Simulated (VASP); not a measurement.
# Te (P3_221) in VASP: further runs

Runs on Te. Level: PBE+D3(BJ). Tasks: single point.

Everything below comes from runs of VASP 6.6.1. Logs are shortened: lines on timing, memory, paths and dates and some standing lists are left out, and cuts for length are marked.

**1. The cell of the first run**

It takes space group P3_221 (No. 154, trigonal). The conventional cell has a = 4.275 Å, b = 4.275 Å, c = 6.003 Å, α = 90.00°, β = 90.00°, γ = 120.00°. Te (site symmetry 2) has 6 Te at 2.91 to 3.33 Å within 3.8 Å.

**2. Single point, PBE+D3(BJ) (biaxial strain in the a-b plane: -1.0 %)**

INCAR reads:

```
  ALGO = Normal
  EDIFF = 1E-6
  ENCUT = 520
  GGA = PE
  ISIF = 2
  ISMEAR = 0
  IVDW = 12
  LASPH = True
  LCHARG = False
  LREAL = False
  LWAVE = False
  NBANDS = 16
  NELM = 60
  PREC = Accurate
  SIGMA = 0.1
```

KPOINTS reads:

```
k-points
0
Gamma
  12 12 8
```

POSCAR reads:

```
Te
1.0
    4.2749340714      0.0000000000      0.0000000000
   -2.1374670357      3.7022015053      0.0000000000
    0.0000000000      0.0000000000      6.0025209489
Te
3
Direct
    0.2846813401      0.0000000000      0.1666666667
    0.0000000000      0.2846813401      0.8333333333
    0.7153186599      0.7153186599      0.5000000000
```

Potentials or basis: VASP PAW PBE potentials, release 64 (Te).

The run is started by

```sh
cat potpaw_PBE.64/Te/POTCAR > POTCAR
mpirun -np 1 vasp_std > vasp.out
```

OUTCAR:

```text
EDIFF = 1E-6
   ENCUT = 520
   GGA = PE
   ISIF = 2
   ISMEAR = 0
   IVDW = 12
   LASPH = True
   LREAL = False
   NELM = 60
   PREC = Accurate
 IVDW          = 12

 ion  position               nearest neighbor table
   1  0.285  0.000  0.167-   3 2.91   2 2.91   3 3.33   3 3.33   2 3.33   2 3.33
   2  0.000  0.285  0.833-   3 2.91   1 2.91   3 3.33   3 3.33   1 3.33   1 3.33
   3  0.715  0.715  0.500-   2 2.91   1 2.91   1 3.33   2 3.33   2 3.33   1 3.33

  LATTYP: Found a hexagonal cell.
 ALAT       =     4.2749340714
 C/A-ratio  =     1.4041201218

  Lattice vectors:

 A1 = (   4.2749340714,   0.0000000000,   0.0000000000)
 A2 = (  -2.1374670357,   3.7022015053,   0.0000000000)
 A3 = (   0.0000000000,   0.0000000000,   6.0025209489)

Analysis of symmetry for initial positions (statically):
=====================================================================
 Subroutine PRICEL returns:
 Original cell was already a primitive cell.

 Routine SETGRP: Setting up the symmetry group for a
 hexagonal supercell.

 Subroutine GETGRP returns: Found  6 space group operations
 (whereof  2 operations were pure point group operations)
 out of a pool of 24 trial point group operations.

The static configuration has the point symmetry C_2 .
 The point group associated with its full space group is D_3 .

Analysis of symmetry for dynamics (positions and initial velocities):
=====================================================================
 Subroutine PRICEL returns:
 Original cell was already a primitive cell.

 Routine SETGRP: Setting up the symmetry group for a
 hexagonal supercell.

 Subroutine GETGRP returns: Found  6 space group operations
 (whereof  2 operations were pure point group operations)
 out of a pool of 24 trial point group operations.

The dynamic configuration has the point symmetry C_2 .
 The point group associated with its full space group is D_3 .

 Subroutine INISYM returns: Found  6 space group operations
 (whereof  2 operations are pure point group operations),
 and found     1 'primitive' translations

----------------------------------------------------------------------------------------

                                     Primitive cell

  volume of cell :      94.9999

  direct lattice vectors                    reciprocal lattice vectors
     4.274934071  0.000000000  0.000000000     0.233921736  0.135054777  0.000000000
    -2.137467036  3.702201505  0.000000000     0.000000000  0.270109555  0.000000000
     0.000000000  0.000000000  6.002520949     0.000000000  0.000000000  0.166596670

  length of vectors
     4.274934071  4.274934071  6.002520949     0.270109555  0.270109555  0.166596670

  position of ions in fractional coordinates (direct lattice)
     0.284681340  0.000000000  0.166666667
     0.000000000  0.284681340  0.833333333
     0.715318660  0.715318660  0.500000000

  ion indices of the primitive-cell ions
   primitive index   ion index
                 1           1
                 2           2
                 3           3

----------------------------------------------------------------------------------------

 KPOINTS: k-points

Automatic generation of k-mesh.
 Grid dimensions read from file:
 generate k-points for:   12   12    8

 Generating k-lattice:

  Cartesian coordinates                     Fractional coordinates (reciprocal lattice)
     0.019493478  0.011254565  0.000000000     0.083333333  0.000000000  0.000000000
     0.000000000  0.022509130  0.000000000     0.000000000  0.083333333  0.000000000
     0.000000000  0.000000000  0.020824584     0.000000000  0.000000000  0.125000000

  Length of vectors
     0.022509130  0.022509130  0.020824584

  Shift w.r.t. Gamma in fractional coordinates (k-lattice)
     0.000000000  0.000000000  0.000000000

 Subroutine IBZKPT returns following result:
 ===========================================

 Found    131 irreducible k-points:

 Following reciprocal coordinates:
            Coordinates               Weight
  0.000000  0.000000  0.000000      1.000000
  0.083333 -0.000000  0.000000      6.000000
  0.166667 -0.000000  0.000000      6.000000
  0.250000 -0.000000  0.000000      6.000000
  0.333333 -0.000000  0.000000      6.000000
  0.416667 -0.000000  0.000000      6.000000
[... 16 lines left out ...]
  0.166667 -0.000000  0.125000      6.000000
  0.000000  0.166667  0.125000      6.000000
 [... further k-points ...]
   k-points           NKPTS =    131   k-points in BZ     NKDIM =    131   number of bands    NBANDS=     16
   number of dos      NEDOS =    301   number of ions     NIONS =      3
   total plane-waves  NPLWV =  49152
   dimension x,y,z NGX =    32 NGY =   32 NGZ =   48
   dimension x,y,z NGXF=    64 NGYF=   64 NGZF=   96
   ions per type =               3
   NGX,Y,Z   is equivalent  to a cutoff of  12.44, 12.44, 13.29 a.u.
   NGXF,Y,Z  is equivalent  to a cutoff of  24.89, 24.89, 26.59 a.u.
 SYSTEM =  unknown system
   PREC   = accura    normal or accurate (medium, high low for compatibility)
   ISTART =      0    job   : 0-new  1-cont  2-samecut
   ICHARG =      2    charge: 1-file 2-atom 10-const
   ISPIN  =      1    spin polarized calculation?
   LNONCOLLINEAR =      F non collinear calculations
   LSORBIT =      F    spin-orbit coupling
   LASPH  =      T    aspherical Exc in radial PAW
   ENCUT  =  520.0 eV  38.22 Ry    6.18 a.u.   7.95  7.95 11.16*2*pi/ulx,y,z
   NELM   =     60;   NELMIN=  2; NELMDL= -5     # of ELM steps
   EDIFF  = 0.1E-05   stopping-criterion for ELM
   LREAL  =      F    real-space projection
   EDIFFG = 0.1E-04   stopping-criterion for IOM
   NSW    =      0    number of steps for IOM
   IBRION =     -1    ionic relax: 0-MD 1-quasi-New 2-CG
   NFREE  =      0    steps in history (QN), initial steepest desc. (CG)
   ISIF   =      2    stress and relaxation
   ISYM   =      2    0-nonsym 1-usesym 2-fastsym
   POTIM  = 0.5000    time-step for ionic-motion
   TEBEG  =    0.0;   TEEND  =   0.0 temperature during run
   PSTRESS=    0.0 pullay stress
   NELECT =      18.0000    total number of electrons
   NUPDOWN=      -1.0000    fix difference up-down
   EMIN   =  10.00;   EMAX   =-10.00  energy-range for DOS
   EFERMI =   0.00;   METHOD = LEGACY
   ISMEAR =     0;   SIGMA  =   0.10  broadening in eV -4-tet -1-fermi 0-gaus
   EFERMI_NEDOS =   21; number of points for ismear=-14 and -15
   IALGO  =     38    algorithm
   IMIX   =      4    mixing-type and parameters
     AMIX     =   0.40;   BMIX     =  1.00
     AMIX_MAG =   1.60;   BMIX_MAG =  1.00
  volume/ion in A,a.u.               =      31.67       213.70
  Fermi-wavevector in a.u.,A,eV,Ry     =   0.940282  1.776875 12.029312  0.884130
  Thomas-Fermi vector in A             =   2.067678
   LORBIT       =      0    0 simple, 1 ext, 2 COOP (PROOUT), +10 PAW based schemes
   GGA     = PE    functional components
   LHFCALC =     F    Hartree Fock is set to
   AEXX    =    0.0000 exact exchange contribution
   IVDW    =    12    specifies the selected vdW correction
   LEPSILON=     F    determine dielectric tensor
   LRPA    =     F    only Hartree local field effects (RPA)
 non-spin polarized calculation
 Gauss-broadening in eV      SIGMA  =   0.10
  energy-cutoff  :      520.00
  volume of cell :       95.00
 maximum number of plane-waves:      2589
   NGX = 15   NGY = 15   NGZ = 23

 number of electron      18.0000000 magnetization

 Free energy of the ion-electron system (eV)
  ---------------------------------------------------
  ext. energy  EPLUGINS =         0.00000000
  ---------------------------------------------------
  free energy    TOTEN  =        -9.35399819 eV

  energy without entropy =       -9.35373427  energy(sigma->0) =       -9.35386623

 E-fermi :   6.8500     XC(G=0):  -9.4105

 val. band max:        6.8317562910   @ k =   0.3333   0.3333   0.5000
 cond. band min:       7.1200470449   @ k =   0.5000  -0.0000   0.5000
 fundamental gap:      0.2882907539
 Fermi energy:         6.8500232300

 k-point     1 :       0.0000    0.0000    0.0000
  band No.  band energies     occupation
      1      -7.1217      2.00000
      2      -3.7289      2.00000
      3      -3.7289      2.00000
      4       3.9644      2.00000
      5       4.3008      2.00000
      6       4.3008      2.00000
[... 8 lines left out ...]
     15      12.9798      0.00000
     16      12.9798      0.00000

 k-point     2 :       0.0833   -0.0000    0.0000
  band No.  band energies     occupation
      1      -7.0642      2.00000
      2      -3.7296      2.00000
      3      -3.7075      2.00000
      4       3.3959      2.00000
      5       3.8858      2.00000
      6       4.0769      2.00000
[... 8 lines left out ...]
     15      12.9142      0.00000
     16      13.0778      0.00000

 k-point     3 :       0.1667   -0.0000    0.0000
  band No.  band energies     occupation
      1      -6.8944      2.00000
      2      -3.7538      2.00000
      3      -3.6449      2.00000
      4       2.5491      2.00000
      5       3.3021      2.00000
      6       3.7090      2.00000
[... 8 lines left out ...]
     15      12.9588      0.00000
     16      13.4616      0.00000

 k-point     4 :       0.2500   -0.0000    0.0000
  band No.  band energies     occupation
      1      -6.6220      2.00000
      2      -3.8568      2.00000
      3      -3.5503      2.00000
      4       1.9244      2.00000
      5       2.7558      2.00000
      6       3.3517      2.00000
[... 8 lines left out ...]
     15      13.3409      0.00000
     16      14.0878      0.00000

 k-point     5 :       0.3333   -0.0000    0.0000
  band No.  band energies     occupation
      1      -6.2697      2.00000
      2      -4.0847      2.00000
      3      -3.4450      2.00000
      4       1.6319      2.00000
      5       2.3255      2.00000
      6       3.0676      2.00000
[... 8 lines left out ...]
     15      14.0824      0.00000
     16      14.7412      0.00000

 k-point     6 :       0.4167   -0.0000    0.0000
  band No.  band energies     occupation
      1      -5.8969      2.00000
      2      -4.4008      2.00000
      3      -3.3606      2.00000
      4       1.6269      2.00000
      5       2.1032      2.00000
      6       2.8766      2.00000
[... 8 lines left out ...]
     15      15.1105      0.00000
     16      15.4151      0.00000
[... 267 lines left out ...]
 k-point    21 :       0.0833   -0.0000    0.1250
  band No.  band energies     occupation
      1      -7.0076      2.00000
      2      -4.4433      2.00000
      3      -2.9665      2.00000
      4       3.4557      2.00000
      5       3.6008      2.00000
      6       4.1264      2.00000
[... 8 lines left out ...]
     15      12.6264      0.00000
     16      13.0754      0.00000

 k-point    22 :       0.0000    0.0833    0.1250
  band No.  band energies     occupation
      1      -7.0079      2.00000
      2      -4.4378      2.00000
      3      -2.9766      2.00000
      4       3.2861      2.00000
      5       3.9745      2.00000
      6       4.2390      2.00000
[... 8 lines left out ...]
     15      12.5572      0.00000
     16      13.0218      0.00000

 k-point    23 :       0.1667   -0.0000    0.1250
  band No.  band energies     occupation
      1      -6.8377      2.00000
      2      -4.3930      2.00000
      3      -2.9866      2.00000
      4       2.6171      2.00000
      5       2.9754      2.00000
      6       3.7289      2.00000
[... 8 lines left out ...]
     15      13.0231      0.00000
     16      13.5806      0.00000

 k-point    24 :       0.0000    0.1667    0.1250
  band No.  band energies     occupation
      1      -6.8406      2.00000
      2      -4.3482      2.00000
      3      -3.0656      2.00000
      4       2.6029      2.00000
      5       3.6082      2.00000
      6       3.7883      2.00000
[... 8 lines left out ...]
     15      12.6766      0.00000
     16      12.9679      0.00000

 [... further k-points ...]

------------------------ aborting loop because EDIFF is reached ----------------------------------------

 Edisp (eV)   -1.38965

 E8    (eV) :    -0.6384

  FORCE on cell =-STRESS in cart. coord.  units (eV):
  Direction    XX          YY          ZZ          XY          YZ          ZX
  --------------------------------------------------------------------------------------
  -------------------------------------------------------------------------------------
  Total       0.35721     0.35721     0.23030    -0.00000     0.00000     0.00000
  in kB       6.02443     6.02443     3.88403    -0.00000     0.00000     0.00000
  external pressure =        5.31 kB  Pullay stress =        0.00 kB

 VOLUME and BASIS-vectors are now :
 -----------------------------------------------------------------------------
  energy-cutoff  :      520.00
  volume of cell :       95.00
      direct lattice vectors                 reciprocal lattice vectors
     4.274934071  0.000000000  0.000000000     0.233921736  0.135054777  0.000000000
    -2.137467036  3.702201505  0.000000000     0.000000000  0.270109555  0.000000000
     0.000000000  0.000000000  6.002520949     0.000000000  0.000000000  0.166596670

 POSITION                                       TOTAL-FORCE (eV/Angst)
 -----------------------------------------------------------------------------------
      1.21699      0.00000      1.00042         0.054852      0.000000     -0.000000
     -0.60850      1.05395      5.00210        -0.027426      0.047503     -0.000000
      1.52897      2.64825      3.00126        -0.027426     -0.047503      0.000000
 -----------------------------------------------------------------------------------
    total drift:                               -0.000000      0.000000      0.000000

  FREE ENERGIE OF THE ION-ELECTRON SYSTEM (eV)
  ---------------------------------------------------
  free  energy   TOTEN  =       -10.7436442980 eV

  energy  without entropy=      -10.7433803788  energy(sigma->0) =      -10.74351234
```

Wall time 3.9 min (1 thread of Oxide Virtual Turin-like, shared host); peak memory 0.29 GiB.

Results:

```
Free energy                : -10.7436 eV
Pressure                   : 0.5 GPa
Largest force              : 0.055 eV/Å
Band gap on the k mesh     : zero (filled and empty bands touch)
Dispersion energy per atom : -0.463 eV
```

Forces on the atoms (eV/Å):
```
Te   0.055  0.000  0.000
Te  -0.027  0.048  0.000
Te  -0.027 -0.048  0.000
```

Caveat: the cell differs from its parent crystal (biaxial strain in the a-b plane: -1.0 %); spin-orbit coupling is left out, which moves the levels of the heavy elements; pairwise dispersion overbinds metals, which lowers pressure and volume.

[end of part 1 of 2]
